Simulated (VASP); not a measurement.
SnS2, 3 atoms in the cell. The structure is trigonal, space group P-3m1 (No. 164). Conventional cell: a = 3.639 Å, b = 3.639 Å, c = 5.868 Å, α = 90.00°, β = 90.00°, γ = 120.00°. Sn (site symmetry -3m) has 6 S at 2.56 Å within 3.4 Å. S (site symmetry 3m) has 3 Sn at 2.56 Å within 3.4 Å. 

| Quantity | Value |
| --- | --- |
| Program | VASP 6.6.1 |
| Task | single point |
| Functional | PBEsol |
| Potentials or basis | VASP PAW PBE potentials, release 64 (Sn_d, S) |
| Cutoff | 500 eV |
| k mesh | 6 × 6 × 4 |
| Occupations | fermi-dirac, width 0.01 eV |
| Spin | no spin polarisation |
| Dipole correction | no |
| Further INCAR settings | ALGO = Normal; EDIFF = 1e-06; NBANDS = 20 |

Potentials or basis: VASP PAW PBE potentials, release 64 (Sn_d, S).

Command:

```bash
$ cat potpaw_PBE.64/Sn_d/POTCAR potpaw_PBE.64/S/POTCAR > POTCAR
$ mpirun -np 1 vasp_std > vasp.out
```

Hardware: 1 thread of AMD EPYC 7R13 Processor (Zen 3), on a shared host.

How long does it take, and how much memory?

Wall time 23 s on 1 thread of AMD EPYC 7R13 Processor (Zen 3), on a shared host, peak memory 0.16 GiB. Counts: scf iterations 13, k points 24.
